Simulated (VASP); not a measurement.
Wanted: the native input for a VASP 6.6.1 run.

```yaml
Task: single point
Functional: PBEsol
Potentials_or_basis: VASP PAW PBE potentials, release 64 (K_sv, S, Sc_sv)
Cutoff: 520 eV
k_mesh: 2 × 2 × 2
Occupations: fermi-dirac, width 0.039 eV
Spin: no spin polarisation
Dipole_correction: no
Further_INCAR_settings: LREAL = Auto; ALGO = Normal; EDIFF = 1e-07; NBANDS = 78
```

The structure of KScS2 lies in POSCAR:

```
KScS2
1.0
    8.0316560000      0.0000000000      0.0000000000
    0.0000000000      8.0316560000      0.0000000000
    0.0000000000      0.0000000000      5.4391740000
K S Sc
4 8 4
Direct
   -0.0119078805      0.0081117767     -0.0153289819
   -0.0078166943      0.5054831781      0.0103885259
    0.4896605383     -0.0023875525      0.0031905580
    0.4980773579      0.4941619761     -0.0083957601
    0.0077513280     -0.0040762453      0.4806108427
    0.2393675725      0.2627578920     -0.0278577225
    0.0081833684      0.4950358930      0.5008249414
    0.2430324456      0.7463917777      0.0322552652
    0.5114748440      0.0021773841      0.4935784367
    0.7388028073      0.2373529195     -0.0235346396
    0.4889245755      0.5249230047      0.4973937219
    0.7475357510      0.7479289452      0.0158143498
    0.2709623022      0.2528994021      0.5245671494
    0.2581175040      0.7519973465      0.4880299840
    0.7571140995      0.2509133857      0.5291932194
    0.7633547801      0.7614165746      0.4693523318
```

These files were run (other wordings do the same):

INCAR

```
SYSTEM = KScS2
ALGO = Normal
EDIFF = 1E-7
ENCUT = 520
GGA = PS
ISIF = 2
ISMEAR = -1
LASPH = .True.
LCHARG = .False.
LREAL = Auto
LWAVE = .False.
NBANDS = 78
NELM = 100
PREC = Accurate
SIGMA = 0.039
```

KPOINTS

```
k-points
0
Gamma
  2 2 2
  0 0 0
```

Potentials or basis: VASP PAW PBE potentials, release 64 (K_sv, S, Sc_sv).

Command:

```bash
$ cat potpaw_PBE.64/K_sv/POTCAR potpaw_PBE.64/S/POTCAR potpaw_PBE.64/Sc_sv/POTCAR > POTCAR
$ mpirun -np 1 vasp_std > vasp.out
```

It gave:

```yaml
Pressure: 0.8 GPa
Largest_force: 0.911 eV/Å
Band_gap_on_the_k_mesh: 0.21 eV
```

Caveat: the k points lie up to 0.58 Å⁻¹ apart; the atoms stand as in a frame of molecular dynamics; the PAW data sets were made with another functional, which shifts forces and pressure a little.

Run time: 4.1 min on 1 thread of Intel(R) Xeon(R) 6975P-C (Granite Rapids), with other jobs on the host, peak memory 0.42 GiB.
